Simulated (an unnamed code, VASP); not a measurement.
Two plane-wave programs on GaAs

```
CELL_PARAMETERS angstrom
0.02233 2.82374 2.80142
2.82374 0.02233 2.80142
2.84607 2.84607 0.00000
ATOMIC_POSITIONS crystal
Ga 0.00117 0.00117 0.99883
As 0.24883 0.24883 0.25117
```

Change from the starting cell: strained cell.

Alike in both runs: task relaxation of the atoms; functional PBEsol; k mesh 10 × 10 × 10; occupations gaussian, width 0.02 eV; no spin polarisation.

|  | VASP | unnamed code |
| --- | --- | --- |
| version | VASP 6.6.1 | unnamed code |
| potentials or method | VASP PAW PBE potentials, release 64 (Ga_d, As), cutoff 450 eV | scalar-relativistic, plane waves, PAW |
| valence electrons in the cell | 18 | 28 |

VASP gave:

```
gap on the k mesh at the Fermi level, each at its own relaxed structure (eV) : 0.49
```

Q: Which values does the unnamed code return?

A: gap on the k mesh at the Fermi level, each at its own relaxed structure (eV): 0.48.

VASP's potentials were made for PBE, not for PBEsol, and the unnamed code warns of the same on its side. VASP's potentials hold 18 valence electrons a cell and the unnamed code's 28, so a difference there can come from the potentials and not from the codes. The unnamed code's warnings: stress scf threshold loose.

Noted on VASP's run: the relaxation stopped at its first step, so nothing moved.

How long it took:

- unnamed code: 6 s of wall time on 4 threads of an AMD EPYC 7R43 (Zen 3), started by `dft run input.yaml --threads 4 --pin off --max-ram 10240MiB --backend cpu --events-out ev --progress --plain --runs-dir out`.

Each run was timed once on a host shared with other jobs, which can slow it. The unnamed code's time covers its whole relaxation, of 2 steps. The unnamed code was a development build. These times show the scale of the cost.
